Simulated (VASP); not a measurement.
# C41O in VASP: further runs

C41O is run at these levels: PBE+D3(BJ); tasks: single point.

Everything below comes from runs of VASP 6.6.1. Logs are shortened: lines on timing, memory, paths and dates and some standing lists are left out, and cuts for length are marked.

### Step 1. The cell of the first run

The cell holds a slab with vacuum, 42 atoms: a = 7.295 Å, b = 8.539 Å, c = 23.581 Å, α = 90.00°, β = 90.00°, γ = 112.97°.

### Step 2. Single point, PBE+D3(BJ)

Input file INCAR:

```
SYSTEM = C41O
PREC = Accurate
ENCUT = 520
EDIFF = 1E-6
ISMEAR = 0
SIGMA = 0.05
LREAL = Auto
LASPH = .True.
NELM = 80
ALGO = Normal
ISIF = 2
LWAVE = .False.
LCHARG = .True.
LDIPOL = .True.
IDIPOL = 3
DIPOL = 0.5 0.5 0.286
GGA = PE
IVDW = 12
LELF = .True.
LVHAR = .True.
LVACPOTAV = .True.
NBANDS = 112
LUSENCCL = .False.
```

Input file KPOINTS:

```
Automatic mesh
0
Gamma
  4 4 1
  0 0 0
```

Input file POSCAR:

```
C41O
1.0
    7.2946484380      0.0000000000      0.0000000000
   -3.3317658956      7.8620301879      0.0000000000
    0.0000000000      0.0000000000     23.5809581711
C O
41 1
Direct
    0.2500899670      0.1666966556      0.1696283913
    0.2500899670      0.6666966556      0.1696283913
    0.7500899670      0.1666966556      0.1696283913
    0.7500899670      0.6666966556      0.1696283913
    0.2499100331      0.3333033444      0.1696283913
    0.2499100331      0.8333033444      0.1696283913
    0.7499100330      0.3333033444      0.1696283913
    0.7499100331      0.8333033444      0.1696283913
    0.2500899670      0.4166966557      0.2218942371
    0.2500899670      0.9166966557      0.2218942371
    0.7500899670      0.4166966557      0.2218942371
    0.7500899670      0.9166966557      0.2218942371
    0.2499100331      0.0833033444      0.2218942371
    0.2499100331      0.5833033444      0.2218942371
    0.7499100331      0.0833033444      0.2218942371
    0.7499100331      0.5833033444      0.2218942371
    0.2500106166      0.1676584830      0.2741412246
    0.2500106166      0.6676584830      0.2741412246
    0.7500106166      0.1676584830      0.2741412246
    0.7500106166      0.6676584830      0.2741412246
    0.2499893834      0.3323415170      0.2741412246
    0.2499893834      0.8323415170      0.2741412246
    0.7499893834      0.3323415170      0.2741412246
    0.7499893834      0.8323415170      0.2741412246
    0.2500643137      0.4183240206      0.3266192408
    0.2500643137      0.9183240206      0.3266192408
    0.7500643137      0.4183240206      0.3266192408
    0.7500643137      0.9183240206      0.3266192408
    0.2499356863      0.0816759794      0.3266192408
    0.2499356863      0.5816759794      0.3266192408
    0.7499356863      0.0816759794      0.3266192408
    0.7499356863      0.5816759794      0.3266192408
    0.2498811848      0.1772167637      0.3744953071
    0.2498811848      0.6772167637      0.3744953071
    0.7498811848      0.1772167637      0.3744953071
    0.7498811848      0.6772167637      0.3744953071
    0.2501188152      0.3227832363      0.3744953071
    0.2501188152      0.8227832363      0.3744953071
    0.7501188152      0.3227832363      0.3744953071
    0.7501188152      0.8227832363      0.3744953071
    0.2498811848      0.1772167637      0.5632068924
    0.2498811848      0.1772167637      0.5144387299
```

Potentials or basis: VASP PAW PBE potentials, release 64 (C, O).

The run is started by

```bash
$ cat potpaw_PBE.64/C/POTCAR potpaw_PBE.64/O/POTCAR > POTCAR
$ mpirun -np 1 vasp_std > vasp.out
```

OUTCAR:

```text
SYSTEM = C41O
   PREC = Accurate
   ENCUT = 520
   EDIFF = 1E-6
   ISMEAR = 0
   LREAL = Auto
   LASPH = .True.
   NELM = 80
   ISIF = 2
   GGA = PE
   IVDW = 12
 IVDW          = 12

 ion  position               nearest neighbor table
   1  0.250  0.167  0.170-  13 1.42   5 1.42
   2  0.250  0.667  0.170-  14 1.42   6 1.42
   3  0.750  0.167  0.170-  15 1.42   7 1.42
   4  0.750  0.667  0.170-  16 1.42   8 1.42
   5  0.250  0.333  0.170-   9 1.42   1 1.42
   6  0.250  0.833  0.170-  10 1.42   2 1.42
   7  0.750  0.333  0.170-  11 1.42   3 1.42
   8  0.750  0.833  0.170-  12 1.42   4 1.42
   9  0.250  0.417  0.222-   5 1.42  14 1.42  21 1.43
  10  0.250  0.917  0.222-   6 1.42  13 1.42  22 1.43
  11  0.750  0.417  0.222-   7 1.42  16 1.42  23 1.43
  12  0.750  0.917  0.222-   8 1.42  15 1.42  24 1.43
  13  0.250  0.083  0.222-   1 1.42  10 1.42  17 1.43
  14  0.250  0.583  0.222-   2 1.42   9 1.42  18 1.43
[... 16 lines left out ...]
  31  0.750  0.082  0.327-  35 1.39  28 1.40  19 1.44
  32  0.750  0.582  0.327-  36 1.39  27 1.40  20 1.44
  33  0.250  0.177  0.374-  37 1.24  29 1.39
  34  0.250  0.677  0.374-  38 1.24  30 1.39
  35  0.750  0.177  0.374-  39 1.24  31 1.39
  36  0.750  0.677  0.374-  40 1.24  32 1.39
  37  0.250  0.323  0.374-  33 1.24  25 1.39
  38  0.250  0.823  0.374-  34 1.24  26 1.39
  39  0.750  0.323  0.374-  35 1.24  27 1.39
  40  0.750  0.823  0.374-  36 1.24  28 1.39
  41  0.250  0.177  0.563-  42 1.15
  42  0.250  0.177  0.514-  41 1.15

  LATTYP: Found a simple monoclinic cell.
 ALAT       =     7.2946484380
 B/A-ratio  =     3.2326380595
 C/A-ratio  =     1.1705654015
 COS(beta)  =    -0.3901884672

  Lattice vectors:

 A1 = (   7.2946484380,   0.0000000000,   0.0000000000)
 A2 = (   0.0000000000,   0.0000000000, -23.5809581711)
 A3 = (  -3.3317658956,   7.8620301879,   0.0000000000)

Analysis of symmetry for initial positions (statically):
=====================================================================
 Subroutine PRICEL returns:
 Original cell was already a primitive cell.

 Routine SETGRP: Setting up the symmetry group for a
 simple monoclinic supercell.

 Subroutine GETGRP returns: Found  1 space group operations
 (whereof  1 operations were pure point group operations)
 out of a pool of  4 trial point group operations.

The static configuration has the point symmetry C_1 .

Analysis of symmetry for dynamics (positions and initial velocities):
[... 182 lines left out ...]
   ISIF   =      2    stress and relaxation
   ISYM   =      2    0-nonsym 1-usesym 2-fastsym
   POTIM  = 0.5000    time-step for ionic-motion
   TEBEG  =    0.0;   TEEND  =   0.0 temperature during run
   PSTRESS=    0.0 pullay stress
   NELECT =     170.0000    total number of electrons
   NUPDOWN=      -1.0000    fix difference up-down
   EMIN   =  10.00;   EMAX   =-10.00  energy-range for DOS
   EFERMI =   0.00;   METHOD = LEGACY
   ISMEAR =     0;   SIGMA  =   0.05  broadening in eV -4-tet -1-fermi 0-gaus
   EFERMI_NEDOS =   21; number of points for ismear=-14 and -15
   IALGO  =     38    algorithm
   IMIX   =      4    mixing-type and parameters
     AMIX     =   0.40;   BMIX     =  1.00
     AMIX_MAG =   1.60;   BMIX_MAG =  1.00
  volume/ion in A,a.u.               =      32.20       217.29
  Fermi-wavevector in a.u.,A,eV,Ry     =   0.820083  1.549732  9.150402  0.672536
  Thomas-Fermi vector in A             =   1.931002
   LORBIT       =      0    0 simple, 1 ext, 2 COOP (PROOUT), +10 PAW based schemes
   GGA     = PE    functional components
   LHFCALC =     F    Hartree Fock is set to
   AEXX    =    0.0000 exact exchange contribution
   IVDW    =    12    specifies the selected vdW correction
   LEPSILON=     F    determine dielectric tensor
   LRPA    =     F    only Hartree local field effects (RPA)
 non-spin polarized calculation
 Gauss-broadening in eV      SIGMA  =   0.05
  energy-cutoff  :      520.00
  volume of cell :     1352.39
 maximum number of plane-waves:     36453
   NGX = 27   NGY = 31   NGZ = 87

 dipolmoment           0.000000      0.000000      0.124821 electrons x Angstroem

 number of electron     169.9999997 magnetization

 dipolmoment           0.000000      0.000000     -0.281702 electrons x Angstroem

 Free energy of the ion-electron system (eV)
  ---------------------------------------------------
  ext. energy  EPLUGINS =         0.00000000
  ---------------------------------------------------
  free energy    TOTEN  =      -344.84719226 eV

  energy without entropy =     -344.83115626  energy(sigma->0) =     -344.83917426

 E-fermi :  -3.2545     XC(G=0):  -3.7402

 val. band max:       -3.2584232686   @ k =   0.5000   0.2500   0.0000
 cond. band min:      -3.2489651083   @ k =  -0.2500   0.2500   0.0000
 fundamental gap:      0.0094581603
 Fermi energy:        -3.2545419805

 k-point     1 :       0.0000    0.0000    0.0000
  band No.  band energies     occupation
      1     -26.9171      2.00000
      2     -22.0198      2.00000
      3     -21.7401      2.00000
      4     -20.6465      2.00000
      5     -20.5217      2.00000
      6     -20.3858      2.00000
[... 989 lines left out ...]
     96      -0.3318      0.00000
     97      -0.3310      0.00000
 [bands above 97 left out]

------------------------ aborting loop because EDIFF is reached ----------------------------------------

 Edisp (eV)   -4.73475

 E8    (eV) :    -1.4087

  FORCE on cell =-STRESS in cart. coord.  units (eV):
  Direction    XX          YY          ZZ          XY          YZ          ZX
  --------------------------------------------------------------------------------------
  -------------------------------------------------------------------------------------
  Total      -0.00639    -5.62347   -10.66191     2.36339    -0.02721     0.01427
  in kB      -0.00757    -6.66215   -12.63121     2.79992    -0.03224     0.01690
  external pressure =       -6.43 kB  Pullay stress =        0.00 kB

 VOLUME and BASIS-vectors are now :
 -----------------------------------------------------------------------------
  energy-cutoff  :      520.00
  volume of cell :     1352.39
      direct lattice vectors                 reciprocal lattice vectors
     7.294648438  0.000000000  0.000000000     0.137086798  0.058094552 -0.000000000
    -3.331765896  7.862030188  0.000000000     0.000000000  0.127193610  0.000000000
     0.000000000  0.000000000 23.580958171     0.000000000 -0.000000000  0.042407098

 POSITION                                       TOTAL-FORCE (eV/Angst)
 -----------------------------------------------------------------------------------
      1.26892      1.31057      4.00000        -2.577108      6.079984      1.102231
     -0.39696      5.24159      4.00000        -2.575300      6.075875      1.103090
      4.91625      1.31057      4.00000        -2.575397      6.076523      1.103007
      3.25037      5.24159      4.00000        -2.575484      6.076199      1.103075
      0.71252      2.62044      4.00000         2.577153     -6.080053      1.102044
     -0.95337      6.55146      4.00000         2.575326     -6.075940      1.103197
[... 34 lines left out ...]
      1.23235      1.39328     13.28096        -0.002320      0.001497     -0.736739
      1.23235      1.39328     12.13096         0.006862     -0.012144      0.774731
 -----------------------------------------------------------------------------------
    total drift:                               -0.000680      0.001629     -0.078348

  FREE ENERGIE OF THE ION-ELECTRON SYSTEM (eV)
  ---------------------------------------------------
  free  energy   TOTEN  =      -349.5819472003 eV

  energy  without entropy=     -349.5659112056  energy(sigma->0) =     -349.57392920

 vacuum level on the upper side and lower side of the slab         2.367         3.256
```

Run time: 2.9 min. Hardware: 1 × NVIDIA H100 80GB with 1 thread of AMD EPYC 7R13 (Zen 3), shared host; peak memory 2.4 GiB.

What came out:

- Free energy: -349.5819 eV
- Largest force: 6.695 eV/Å
- Band gap on the k mesh: 0.01 eV (least direct gap 0.03 eV)
- Dispersion energy per atom: -0.113 eV

Forces on the atoms (eV/Å):
```
C   -2.577  6.080  1.102
C   -2.575  6.076  1.103
C   -2.575  6.077  1.103
C   -2.575  6.076  1.103
C    2.577 -6.080  1.102
C    2.575 -6.076  1.103
C    2.575 -6.077  1.103
C    2.576 -6.076  1.103
C   -0.160  0.377 -1.156
C   -0.161  0.380 -1.157
C   -0.161  0.380 -1.156
C   -0.161  0.380 -1.157
C    0.161 -0.379 -1.156
C    0.161 -0.381 -1.157
C    0.161 -0.380 -1.156
C    0.161 -0.380 -1.157
C    0.002 -0.004  0.011
C    0.002 -0.003  0.016
C    0.002 -0.005  0.016
C    0.002 -0.005  0.016
C   -0.005  0.010  0.009
C   -0.002  0.003  0.016
C   -0.002  0.005  0.016
C   -0.002  0.005  0.016
C    0.011 -0.002 -0.006
C    0.001  0.022 -0.009
C    0.002  0.020 -0.009
C    0.002  0.021 -0.009
C   -0.004 -0.015  0.011
C   -0.002 -0.021 -0.010
C   -0.002 -0.020 -0.009
C   -0.002 -0.021 -0.009
C    0.021 -0.046 -0.009
C    0.032 -0.072  0.048
C    0.034 -0.078  0.049
C    0.035 -0.078  0.048
C   -0.031  0.069  0.044
C   -0.032  0.072  0.046
C   -0.035  0.078  0.049
C   -0.034  0.078  0.048
C   -0.002  0.001 -0.737
O    0.007 -0.012  0.775
```

### Step 3. Single point, PBE+D3(BJ)

Input file INCAR:

```
PREC = Accurate
ENCUT = 520
EDIFF = 1E-6
ISMEAR = 0
SIGMA = 0.05
LREAL = Auto
LASPH = T
NELM = 60
ALGO = Normal
ISIF = 2
LWAVE = F
LCHARG = T
LDIPOL = T
IDIPOL = 3
DIPOL = 0.5 0.5 0.286
GGA = PE
IVDW = 12
LELF = T
LVHAR = T
LVACPOTAV = T
NBANDS = 112
LUSENCCL = F
```

Input file KPOINTS:

```
regular mesh
0
Gamma
  4 4 1
```

POSCAR: that of step 2 with these lines changed.

```diff
@@ -48,3 +48,3 @@
     0.7501188152      0.8227832363      0.3744953071
-    0.2498811848      0.1772167637      0.5632068924
-    0.2498811848      0.1772167637      0.5144387299
+    0.2498811848      0.4272167637      0.5632068924
+    0.2498811848      0.4272167637      0.5144387299
```

Potentials or basis: VASP PAW PBE potentials, release 64 (C, O).

The run is started by

```bash
$ cat potpaw_PBE.64/C/POTCAR potpaw_PBE.64/O/POTCAR > POTCAR
$ mpirun -np 1 vasp_std > vasp.out
```

Wall time 3 min (1 × NVIDIA H100 80GB with 1 thread of AMD EPYC 7R13 (Zen 3), shared host); peak memory 2.4 GiB.

Results (log left out):

- Free energy: -349.5948 eV
- Largest force: 6.694 eV/Å
- Band gap on the k mesh: 0.01 eV (least direct gap 0.03 eV)
- Dispersion energy per atom: -0.113 eV

Forces in eV/Å, atoms in the order of the input:
```
C   -2.577  6.079  1.102
C   -2.576  6.077  1.103
C   -2.576  6.078  1.103
C   -2.576  6.077  1.103
C    2.577 -6.079  1.103
C    2.576 -6.077  1.103
C    2.576 -6.078  1.103
C    2.576 -6.078  1.103
C   -0.162  0.381 -1.156
C   -0.161  0.380 -1.157
C   -0.161  0.381 -1.156
C   -0.161  0.380 -1.157
C    0.161 -0.378 -1.156
C    0.162 -0.381 -1.157
C    0.161 -0.381 -1.157
C    0.162 -0.381 -1.157
C    0.005 -0.010  0.012
C    0.001 -0.003  0.015
C    0.002 -0.005  0.016
C    0.002 -0.005  0.016
C   -0.001  0.002  0.014
C   -0.002  0.005  0.016
C   -0.002  0.005  0.016
C   -0.002  0.005  0.016
C    0.000  0.024  0.014
C    0.003  0.019 -0.009
C    0.002  0.021 -0.008
C    0.002  0.021 -0.009
C   -0.009 -0.004 -0.010
C    0.000 -0.024 -0.001
C   -0.002 -0.020 -0.009
C   -0.002 -0.021 -0.008
C    0.029 -0.065  0.068
C    0.028 -0.062  0.037
C    0.035 -0.076  0.049
C    0.034 -0.077  0.048
C   -0.018  0.040  0.002
C   -0.029  0.066  0.054
C   -0.033  0.077  0.049
C   -0.035  0.076  0.048
C   -0.001 -0.002 -0.742
O   -0.004  0.014  0.734
```

Levels at points of the mesh, in eV from the valence-band top:
```tsv
k point	band 81	band 82	band 83	band 84	band 85	band 86	band 87	band 88	band 89	band 90
(0.00, 0.00, 0.00)	-0.94	-0.87	-0.80	-0.20	-0.02	0.04	0.58	0.64	0.74	0.95
(0.50, 0.00, 0.00)	-1.25	-0.91	-0.91	-0.14	-0.13	0.24	0.25	0.83	0.85	1.07
(0.00, 0.50, 0.00)	-1.32	-1.03	-1.03	-1.02	-1.02	0.58	0.58	0.61	0.61	1.46
(0.50, 0.50, 0.00)	-1.21	-1.11	-1.11	-0.76	-0.76	0.48	0.48	0.70	0.70	1.36
```

### Step 4. Single point, PBE+D3(BJ)

Input file INCAR:

```
ALGO     = Normal         # electronic algorithm
DIPOL    = 0.5 0.5 0.286
EDIFF    = 1E-6           # SCF threshold, eV
ENCUT    = 520            # plane-wave cutoff, eV
GGA      = PE             # functional
IDIPOL   = 3            
ISIF     = 2              # what is computed and relaxed
ISMEAR   = 0              # smearing method
IVDW     = 12             # dispersion correction
LASPH    = T              # aspherical terms in the spheres
LCHARG   = F              # write CHGCAR
LDIPOL   = T            
LREAL    = Auto         
LUSENCCL = F            
LWAVE    = F              # write WAVECAR
NBANDS   = 112            # bands
NELM     = 80             # most SCF steps
PREC     = Accurate       # precision mode
SIGMA    = 0.05           # smearing width, eV
```

Input file KPOINTS:

```
k-points
0
Gamma
  4 4 1
```

POSCAR: that of step 3 with these lines changed.

```diff
@@ -48,3 +48,3 @@
     0.7501188152      0.8227832363      0.3744953071
-    0.2498811848      0.4272167637      0.5632068924
-    0.2498811848      0.4272167637      0.5144387299
+    0.4998811848      0.1772167637      0.5632068924
+    0.4998811848      0.1772167637      0.5144387299
```

The run is started by

```bash
$ cat potpaw_PBE.64/C/POTCAR potpaw_PBE.64/O/POTCAR > POTCAR
$ mpirun -np 1 vasp_std > vasp.out
```

It took 2.2 min on 1 × NVIDIA H100 80GB with 1 thread of AMD EPYC 7R13 (Zen 3), shared host; peak memory 2.4 GiB.

It converged, with:

```yaml
Free_energy: -349.5969 eV
Largest_force: 6.693 eV/Å
Band_gap_on_the_k_mesh: 0.01 eV (least direct gap 0.03 eV)
Dispersion_energy_per_atom: -0.113 eV
```

Forces in eV/Å, atoms in the order of the input:
```
C   -2.575  6.078  1.103
C   -2.576  6.076  1.103
C   -2.576  6.078  1.103
C   -2.576  6.076  1.103
C    2.575 -6.077  1.103
C    2.576 -6.076  1.103
C    2.576 -6.078  1.103
C    2.576 -6.076  1.103
C   -0.160  0.380 -1.156
C   -0.161  0.380 -1.157
C   -0.161  0.379 -1.156
C   -0.161  0.380 -1.157
C    0.161 -0.380 -1.156
C    0.162 -0.380 -1.157
C    0.160 -0.379 -1.156
C    0.161 -0.380 -1.157
C    0.002 -0.004  0.015
C    0.002 -0.005  0.016
C    0.002 -0.005  0.013
C    0.002 -0.004  0.017
C   -0.003  0.007  0.014
C   -0.002  0.004  0.016
C   -0.003  0.005  0.013
C   -0.002  0.004  0.016
C    0.004  0.012 -0.007
C    0.002  0.021 -0.005
C    0.005  0.014 -0.001
C    0.003  0.020 -0.009
C   -0.001 -0.019  0.002
C   -0.003 -0.019 -0.009
C   -0.005 -0.013 -0.002
C   -0.002 -0.020 -0.009
C    0.027 -0.068  0.037
C    0.034 -0.074  0.050
C    0.033 -0.069  0.044
C    0.033 -0.076  0.047
C   -0.030  0.073  0.056
C   -0.033  0.074  0.045
C   -0.029  0.071  0.042
C   -0.034  0.076  0.047
C    0.000 -0.002 -0.751
O   -0.004 -0.004  0.729
```

Levels at points of the mesh, in eV from the valence-band top:
| k point | band 83 | band 84 | band 85 | band 86 | band 87 | band 88 |
| --- | --- | --- | --- | --- | --- | --- |
| (0.00, 0.00, 0.00) | -0.80 | -0.20 | -0.02 | 0.04 | 0.58 | 0.64 |
| (0.50, 0.00, 0.00) | -0.91 | -0.14 | -0.14 | 0.24 | 0.25 | 0.84 |
| (0.00, 0.50, 0.00) | -1.03 | -1.02 | -1.02 | 0.58 | 0.58 | 0.61 |
| (0.50, 0.50, 0.00) | -1.11 | -0.76 | -0.76 | 0.48 | 0.48 | 0.70 |

### Step 5. Single point, PBE+D3(BJ)

Input file INCAR:

```
PREC = Accurate ; ENCUT = 520
EDIFF = 1E-6 ; ISMEAR = 0
SIGMA = 0.05 ; LREAL = Auto
LASPH = T ; NELM = 80
ALGO = Normal ; ISIF = 2
LWAVE = F ; LCHARG = F
LDIPOL = T ; IDIPOL = 3
DIPOL = 0.5 0.5 0.286 ; GGA = PE
IVDW = 12 ; NBANDS = 112
LUSENCCL = F
```

Input file KPOINTS:

```
regular mesh
0
Gamma
  4 4 1
```

POSCAR: that of step 4 with these lines changed.

```diff
@@ -48,3 +48,3 @@
     0.7501188152      0.8227832363      0.3744953071
-    0.4998811848      0.1772167637      0.5632068924
-    0.4998811848      0.1772167637      0.5144387299
+    0.4998811848      0.4272167637      0.5632068924
+    0.4998811848      0.4272167637      0.5144387299
```

The run is started by

```bash
$ cat potpaw_PBE.64/C/POTCAR potpaw_PBE.64/O/POTCAR > POTCAR
$ mpirun -np 1 vasp_std > vasp.out
```

It took 2.5 min on 1 × NVIDIA H100 80GB with 1 thread of AMD EPYC 7R13 (Zen 3), shared host; peak memory 2.4 GiB.

The run converged. Its results:

```yaml
Free_energy: -349.5994 eV
Largest_force: 6.693 eV/Å
Band_gap_on_the_k_mesh: 0.01 eV (least direct gap 0.03 eV)
Dispersion_energy_per_atom: -0.113 eV
```

Forces on the atoms (eV/Å):
```
C   -2.577  6.078  1.103
C   -2.575  6.077  1.103
C   -2.575  6.077  1.103
C   -2.577  6.077  1.103
C    2.577 -6.078  1.103
C    2.575 -6.077  1.103
C    2.575 -6.077  1.103
C    2.577 -6.076  1.103
C   -0.161  0.380 -1.156
C   -0.161  0.380 -1.157
C   -0.161  0.380 -1.156
C   -0.162  0.379 -1.157
C    0.162 -0.379 -1.156
C    0.161 -0.380 -1.157
C    0.161 -0.380 -1.157
C    0.162 -0.380 -1.156
C    0.003 -0.006  0.013
C    0.002 -0.004  0.016
C    0.003 -0.005  0.016
C    0.002 -0.004  0.016
C   -0.001  0.004  0.014
C   -0.002  0.004  0.016
C   -0.002  0.004  0.016
C   -0.003  0.006  0.015
C    0.005  0.018  0.003
C    0.002  0.020 -0.009
C    0.000  0.021 -0.002
C    0.005  0.017 -0.008
C   -0.007 -0.013 -0.005
C   -0.002 -0.021 -0.007
C   -0.002 -0.017 -0.008
C   -0.003 -0.022  0.000
C    0.033 -0.071  0.052
C    0.033 -0.075  0.046
C    0.030 -0.073  0.053
C    0.032 -0.068  0.040
C   -0.033  0.064  0.036
C   -0.032  0.075  0.048
C   -0.030  0.071  0.042
C   -0.034  0.071  0.054
C   -0.001 -0.004 -0.752
O    0.006  0.007  0.721
```

Levels at points of the mesh, in eV from the valence-band top:
```tsv
k point	band 81	band 82	band 83	band 84	band 85	band 86	band 87	band 88	band 89	band 90
(0.00, 0.00, 0.00)	-0.94	-0.87	-0.80	-0.20	-0.02	0.04	0.58	0.64	0.74	0.95
(0.50, 0.00, 0.00)	-1.25	-0.91	-0.91	-0.14	-0.14	0.24	0.25	0.84	0.84	1.07
(0.00, 0.50, 0.00)	-1.32	-1.03	-1.03	-1.02	-1.02	0.58	0.58	0.61	0.61	1.46
(0.50, 0.50, 0.00)	-1.21	-1.11	-1.11	-0.76	-0.76	0.48	0.48	0.70	0.70	1.37
```

(Continued in part 2 of 2.)
